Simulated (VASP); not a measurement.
# MgS (Imm2) in VASP: single point with LDA

Aim: the single point of MgS with LDA.

Everything below comes from runs of VASP 6.6.1. Logs are shortened: lines on timing, memory, paths and dates and some standing lists are left out, and cuts for length are marked.

## 1. The cell of the first run

It takes space group Imm2 (No. 44, orthorhombic). The conventional cell has a = 3.944 Å, b = 3.968 Å, c = 5.611 Å, α = 90.00°, β = 90.00°, γ = 90.00°. Mg (site symmetry mm2) has 4 S at 2.42 to 2.43 Å within 3.2 Å. S (site symmetry mm2) has 4 Mg at 2.42 to 2.43 Å within 3.2 Å.

## 2. Single point, LDA

INCAR

```
PREC     = Accurate       # precision mode
ENCUT    = 600            # plane-wave cutoff, eV
EDIFF    = 1E-6           # SCF threshold, eV
ISMEAR   = 0              # smearing method
SIGMA    = 0.02           # smearing width, eV
LREAL    = False          # projectors in reciprocal space
LASPH    = True           # aspherical terms in the spheres
NELM     = 120            # most SCF steps
ALGO     = Normal         # electronic algorithm
ISIF     = 2              # what is computed and relaxed
LWAVE    = False          # write WAVECAR
LCHARG   = False          # write CHGCAR
NBANDS   = 16             # bands
GGA_COMPAT= False
```

KPOINTS

```
Automatic mesh
0
Gamma
  6 4 6
```

POSCAR

```
MgS
1.0
    3.9678902101      0.0000000000      0.0000000000
    0.0000000000      5.6114441491      0.0000000000
    0.0000000000      0.0000000000      3.9437250376
Mg S
2 2
Direct
    0.0000000000     -0.0005976014      0.0000000000
    0.5000000000      0.4994023986      0.5000000000
    0.0000000000      0.2505976014      0.5000000000
    0.5000000000      0.7505976014      0.0000000000
```

Potentials or basis: VASP PAW LDA potentials, release 64 (Mg, S).

Started as:

```sh
$ cat potpaw_LDA.64/Mg/POTCAR potpaw_LDA.64/S/POTCAR > POTCAR
$ mpirun -np 1 vasp_std > vasp.out
```

OUTCAR:

```text
PREC = Accurate
   ENCUT = 600
   EDIFF = 1E-6
   ISMEAR = 0
   LREAL = False
   LASPH = True
   NELM = 120
   ISIF = 2

 ion  position               nearest neighbor table
   1  0.000  0.999  0.000-   3 2.42   3 2.42   4 2.43   4 2.43
   2  0.500  0.499  0.500-   4 2.42   4 2.42   3 2.43   3 2.43
   3  0.000  0.251  0.500-   1 2.42   1 2.42   2 2.43   2 2.43
   4  0.500  0.751  0.000-   2 2.42   2 2.42   1 2.43   1 2.43

  LATTYP: Found a simple orthorhombic cell.
 ALAT       =     3.9437250376
 B/A-ratio  =     1.0061274993
 C/A-ratio  =     1.4228791550

  Lattice vectors:

 A1 = (   0.0000000000,   0.0000000000,   3.9437250376)
 A2 = (   3.9678902101,   0.0000000000,   0.0000000000)
 A3 = (   0.0000000000,   5.6114441491,   0.0000000000)

Analysis of symmetry for initial positions (statically):
=====================================================================
 Subroutine PRICEL returns following result:

  LATTYP: Found a body centered orthorhombic cell.
 ALAT       =     3.9437250376
 B/A-ratio  =     1.0061274993
 C/A-ratio  =     1.4228791550

  Lattice vectors:

 A1 = (  -1.9839451050,  -2.8057220745,  -1.9718625188)
 A2 = (   1.9839451050,  -2.8057220745,   1.9718625188)
 A3 = (  -1.9839451050,   2.8057220745,   1.9718625188)

   2 primitive cells build up your supercell.

 Routine SETGRP: Setting up the symmetry group for a
 simple orthorhombic supercell.

 Subroutine GETGRP returns: Found  4 space group operations
 (whereof  4 operations were pure point group operations)
 out of a pool of  8 trial point group operations.

The static configuration has the point symmetry C_2v.

Analysis of symmetry for dynamics (positions and initial velocities):
=====================================================================
 Subroutine PRICEL returns following result:

  LATTYP: Found a body centered orthorhombic cell.
 ALAT       =     3.9437250376
 B/A-ratio  =     1.0061274993
 C/A-ratio  =     1.4228791550

  Lattice vectors:

 A1 = (  -1.9839451050,  -2.8057220745,  -1.9718625188)
 A2 = (   1.9839451050,  -2.8057220745,   1.9718625188)
 A3 = (  -1.9839451050,   2.8057220745,   1.9718625188)

   2 primitive cells build up your supercell.

 Routine SETGRP: Setting up the symmetry group for a
 simple orthorhombic supercell.

 Subroutine GETGRP returns: Found  4 space group operations
 (whereof  4 operations were pure point group operations)
 out of a pool of  8 trial point group operations.

The dynamic configuration has the point symmetry C_2v.

 Subroutine INISYM returns: Found  4 space group operations
 (whereof  4 operations are pure point group operations),
 and found     2 'primitive' translations

----------------------------------------------------------------------------------------

                                     Primitive cell

  volume of cell :      43.9047

  direct lattice vectors                    reciprocal lattice vectors
    -1.983945105 -2.805722075 -1.971862519    -0.252023102 -0.178207245  0.000000000
     1.983945105 -2.805722075  1.971862519     0.000000000 -0.178207245  0.253567374
    -1.983945105  2.805722075  1.971862519    -0.252023102  0.000000000  0.253567374

  length of vectors
     3.961862735  3.961862735  3.961862735     0.308664002  0.309926177  0.357508122

  position of ions in fractional coordinates (direct lattice)
     0.000597601  0.000597601  0.000000000
     0.749402399  0.249402399  0.500000000

  ion indices of the primitive-cell ions
   primitive index   ion index
                 1           1
                 2           4

----------------------------------------------------------------------------------------

 KPOINTS: Automatic mesh

Automatic generation of k-mesh.
 Grid dimensions read from file:
 generate k-points for:    6    4    6

 Generating k-lattice:

  Cartesian coordinates                     Fractional coordinates (reciprocal lattice)
     0.042003850  0.000000000  0.000000000     0.166666667  0.000000000  0.000000000
     0.000000000  0.044551811  0.000000000     0.000000000  0.250000000  0.000000000
     0.000000000  0.000000000  0.042261229     0.000000000  0.000000000  0.166666667

  Length of vectors
     0.042003850  0.044551811  0.042261229

  Shift w.r.t. Gamma in fractional coordinates (k-lattice)
     0.000000000  0.000000000  0.000000000

 Subroutine IBZKPT returns following result:
 ===========================================

 Found     48 irreducible k-points:

 Following reciprocal coordinates:
            Coordinates               Weight
  0.000000  0.000000  0.000000      1.000000
  0.166667  0.000000  0.000000      2.000000
  0.333333  0.000000  0.000000      2.000000
  0.500000  0.000000  0.000000      1.000000
  0.000000  0.250000  0.000000      2.000000
  0.166667  0.250000  0.000000      4.000000
[... 16 lines left out ...]
  0.333333  0.500000  0.166667      4.000000
  0.500000  0.500000  0.166667      2.000000
 [... further k-points ...]
   k-points           NKPTS =     48   k-points in BZ     NKDIM =     48   number of bands    NBANDS=     16
   number of dos      NEDOS =    301   number of ions     NIONS =      4
   total plane-waves  NPLWV =  49152
   dimension x,y,z NGX =    32 NGY =   48 NGZ =   32
   dimension x,y,z NGXF=    64 NGYF=   96 NGZF=   64
   ions per type =               2   2
   NGX,Y,Z   is equivalent  to a cutoff of  13.41, 14.22, 13.49 a.u.
   NGXF,Y,Z  is equivalent  to a cutoff of  26.81, 28.44, 26.98 a.u.
 SYSTEM =  unknown system
   PREC   = accura    normal or accurate (medium, high low for compatibility)
   ISTART =      0    job   : 0-new  1-cont  2-samecut
   ICHARG =      2    charge: 1-file 2-atom 10-const
   ISPIN  =      1    spin polarized calculation?
   LNONCOLLINEAR =      F non collinear calculations
   LSORBIT =      F    spin-orbit coupling
   LASPH  =      T    aspherical Exc in radial PAW
   ENCUT  =  600.0 eV  44.10 Ry    6.64 a.u.   7.92 11.21  7.88*2*pi/ulx,y,z
   NELM   =    120;   NELMIN=  2; NELMDL= -5     # of ELM steps
   EDIFF  = 0.1E-05   stopping-criterion for ELM
   LREAL  =      F    real-space projection
   EDIFFG = 0.1E-04   stopping-criterion for IOM
   NSW    =      0    number of steps for IOM
   IBRION =     -1    ionic relax: 0-MD 1-quasi-New 2-CG
   NFREE  =      0    steps in history (QN), initial steepest desc. (CG)
   ISIF   =      2    stress and relaxation
   ISYM   =      2    0-nonsym 1-usesym 2-fastsym
   POTIM  = 0.5000    time-step for ionic-motion
   TEBEG  =    0.0;   TEEND  =   0.0 temperature during run
   PSTRESS=    0.0 pullay stress
   NELECT =      16.0000    total number of electrons
   NUPDOWN=      -1.0000    fix difference up-down
   EMIN   =  10.00;   EMAX   =-10.00  energy-range for DOS
   EFERMI =   0.00;   METHOD = LEGACY
   ISMEAR =     0;   SIGMA  =   0.02  broadening in eV -4-tet -1-fermi 0-gaus
   EFERMI_NEDOS =   21; number of points for ismear=-14 and -15
   IALGO  =     38    algorithm
   IMIX   =      4    mixing-type and parameters
     AMIX     =   0.40;   BMIX     =  1.00
     AMIX_MAG =   1.60;   BMIX_MAG =  1.00
  volume/ion in A,a.u.               =      21.95       148.14
  Fermi-wavevector in a.u.,A,eV,Ry     =   0.928114  1.753881 11.719991  0.861395
  Thomas-Fermi vector in A             =   2.054256
   LORBIT       =      0    0 simple, 1 ext, 2 COOP (PROOUT), +10 PAW based schemes
   GGA     = CA    functional components
   LHFCALC =     F    Hartree Fock is set to
   AEXX    =    0.0000 exact exchange contribution
   IVDW    =     0    specifies the selected vdW correction
   LEPSILON=     F    determine dielectric tensor
   LRPA    =     F    only Hartree local field effects (RPA)
 non-spin polarized calculation
 Gauss-broadening in eV      SIGMA  =   0.02
  energy-cutoff  :      600.00
  volume of cell :       87.81
 maximum number of plane-waves:      2954
 NGX is ok and might be reduce to    32

 number of electron      16.0000003 magnetization

 Free energy of the ion-electron system (eV)
  ---------------------------------------------------
  ext. energy  EPLUGINS =         0.00000000
  ---------------------------------------------------
  free energy    TOTEN  =       -18.78628295 eV

  energy without entropy =      -18.78628295  energy(sigma->0) =      -18.78628295

 E-fermi :   1.2322     XC(G=0):  -8.8872

 val. band max:        1.1274179651   @ k =   0.0000   0.0000   0.0000
 cond. band min:       4.4648395646   @ k =   0.0000   0.0000   0.0000
 fundamental gap:      3.3374215995
 Fermi energy:         1.2322184411

 k-point     1 :       0.0000    0.0000    0.0000
  band No.  band energies     occupation
      1     -10.2443      2.00000
      2      -9.2510      2.00000
      3      -1.8837      2.00000
      4      -0.0097      2.00000
      5       0.0458      2.00000
      6       1.0895      2.00000
[... 8 lines left out ...]
     15      11.8884      0.00000
     16      11.9416      0.00000

 k-point     2 :       0.1667    0.0000    0.0000
  band No.  band energies     occupation
      1     -10.1325      2.00000
      2      -9.2515      2.00000
      3      -1.7159      2.00000
      4      -0.5380      2.00000
      5       0.1523      2.00000
      6       0.3159      2.00000
[... 8 lines left out ...]
     15      11.0306      0.00000
     16      11.3746      0.00000

 k-point     3 :       0.3333    0.0000    0.0000
  band No.  band energies     occupation
      1      -9.8446      2.00000
      2      -9.3093      2.00000
      3      -1.4494      2.00000
      4      -1.0358      2.00000
      5      -0.8249      2.00000
      6       0.3562      2.00000
[... 8 lines left out ...]
     15      10.0162      0.00000
     16      10.3291      0.00000
[... 362 lines left out ...]
 k-point    23 :       0.3333    0.5000    0.1667
  band No.  band energies     occupation
      1      -9.5100      2.00000
      2      -9.5100      2.00000
      3      -1.7482      2.00000
      4      -1.7482      2.00000
      5      -0.0114      2.00000
      6      -0.0114      2.00000
[... 8 lines left out ...]
     15       9.5361      0.00000
     16       9.5361      0.00000

 k-point    24 :       0.5000    0.5000    0.1667
  band No.  band energies     occupation
      1      -9.4344      2.00000
      2      -9.4344      2.00000
      3      -2.0535      2.00000
      4      -2.0535      2.00000
      5       0.2035      2.00000
      6       0.2035      2.00000
[... 8 lines left out ...]
     15      10.0517      0.00000
     16      10.0517      0.00000

 [... further k-points ...]

------------------------ aborting loop because EDIFF is reached ----------------------------------------

  FORCE on cell =-STRESS in cart. coord.  units (eV):
  Direction    XX          YY          ZZ          XY          YZ          ZX
  --------------------------------------------------------------------------------------
  -------------------------------------------------------------------------------------
  Total       -0.3752887     -0.3164294     -0.1794333      0.0000000      0.0000000      0.0000000
  in kB       -6.8475494     -5.7735966     -3.2739546      0.0000000      0.0000000      0.0000000
  external PRESSURE =      -5.2983669 kB  Pullay stress =       0.0000000 kB

 VOLUME and BASIS-vectors are now :
 -----------------------------------------------------------------------------
  energy-cutoff  :      600.00
  volume of cell :       87.81
      direct lattice vectors                 reciprocal lattice vectors
     3.967890210  0.000000000  0.000000000     0.252023102  0.000000000  0.000000000
     0.000000000  5.611444149  0.000000000     0.000000000  0.178207245  0.000000000
     0.000000000  0.000000000  3.943725038     0.000000000  0.000000000  0.253567374

 POSITION                                       TOTAL-FORCE (eV/Angst)
 -----------------------------------------------------------------------------------
      0.00000      5.60809      0.00000        -0.000000     -0.000406     -0.000000
      1.98395      2.80237      1.97186        -0.000000     -0.000406     -0.000000
      0.00000      1.40621      1.97186        -0.000000      0.000406      0.000000
      1.98395      4.21194      0.00000         0.000000      0.000406      0.000000
 -----------------------------------------------------------------------------------
    total drift:                                0.000000     -0.000161     -0.000000

  FREE ENERGIE OF THE ION-ELECTRON SYSTEM (eV)
  ---------------------------------------------------
  free  energy   TOTEN  =       -18.7862829505 eV

  energy  without entropy=      -18.7862829505  energy(sigma->0) =      -18.78628295
```

It took 41 s on 1 thread of Intel Xeon 8481C, shared host; peak memory 0.23 GiB.

What came out:

```
Free energy            : -18.7863 eV
Pressure               : -0.5 GPa
Band gap on the k mesh : 3.34 eV
```

Stress tensor (GPa, compression positive):
```
-0.68  0.00  0.00
 0.00 -0.58  0.00
 0.00  0.00 -0.33
```

Levels at points of the mesh, in eV from the valence-band top:
| k point | band 6 | band 7 | band 8 | band 9 | band 10 | band 11 |
| --- | --- | --- | --- | --- | --- | --- |
| (0.00, 0.00, 0.00) | -0.04 | -0.03 | 0.00 | 3.34 | 3.61 | 5.47 |
| (0.50, 0.00, 0.00) | -1.53 | -0.36 | -0.36 | 6.25 | 6.25 | 6.75 |
| (0.00, 0.50, 0.00) | -0.65 | -0.60 | -0.60 | 5.01 | 5.01 | 6.38 |
| (0.50, 0.50, 0.00) | -0.37 | -0.34 | -0.34 | 4.98 | 4.98 | 7.47 |
| (0.00, 0.00, 0.50) | -1.52 | -0.40 | -0.40 | 6.21 | 6.21 | 6.74 |
| (0.50, 0.00, 0.50) | -1.13 | -1.12 | -1.12 | 3.60 | 3.60 | 5.44 |
| (0.00, 0.50, 0.50) | -0.38 | -0.38 | -0.38 | 4.95 | 4.95 | 7.47 |
| (0.50, 0.50, 0.50) | -1.99 | -1.45 | -1.45 | 5.33 | 5.33 | 7.92 |

A k mesh can miss the band edges.
